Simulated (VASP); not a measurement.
A run of VASP 6.6.1:

Contents of INCAR:

```
PREC = Accurate
ENCUT = 600
EDIFF = 1E-6
ISMEAR = -1
SIGMA = 0.1
LREAL = False
LASPH = True
NELM = 60
ALGO = Normal
ISIF = 3
LWAVE = False
LCHARG = False
GGA = B5
ALDAX = 1.0
AGGAX = 1.0
AGGAC = 1.0
ALDAC = 0.0
IBRION = 2
NSW = 80
EDIFFG = -0.01
```

The input KPOINTS:

```
Automatic mesh
0
Gamma
  8 8 8
```

File POSCAR:

```
Y
1.0
    0.0000000000      3.5454148505      3.5454148505
    3.5454148505      0.0000000000      3.5454148505
    3.5454148505      3.5454148505      0.0000000000
Y
2
Direct
    0.1250000000      0.1250000000      0.1250000000
    0.8750000000      0.8750000000      0.8750000000
```

Potentials or basis: VASP PAW PBE potentials, release 64 (Y_sv).

The run is started by

```bash
$ cat potpaw_PBE.64/Y_sv/POTCAR > POTCAR
$ mpirun -np 1 vasp_std > vasp.out
```

Hardware: 1 thread of Intel(R) Xeon(R) 6975P-C (Granite Rapids), with other jobs on the host.

How long does it take, and how much memory?

Wall time 3.5 min on 1 thread of Intel(R) Xeon(R) 6975P-C (Granite Rapids), on a shared host, peak memory 0.27 GiB. Counts: scf iterations 67, k points 29, ion steps 6.
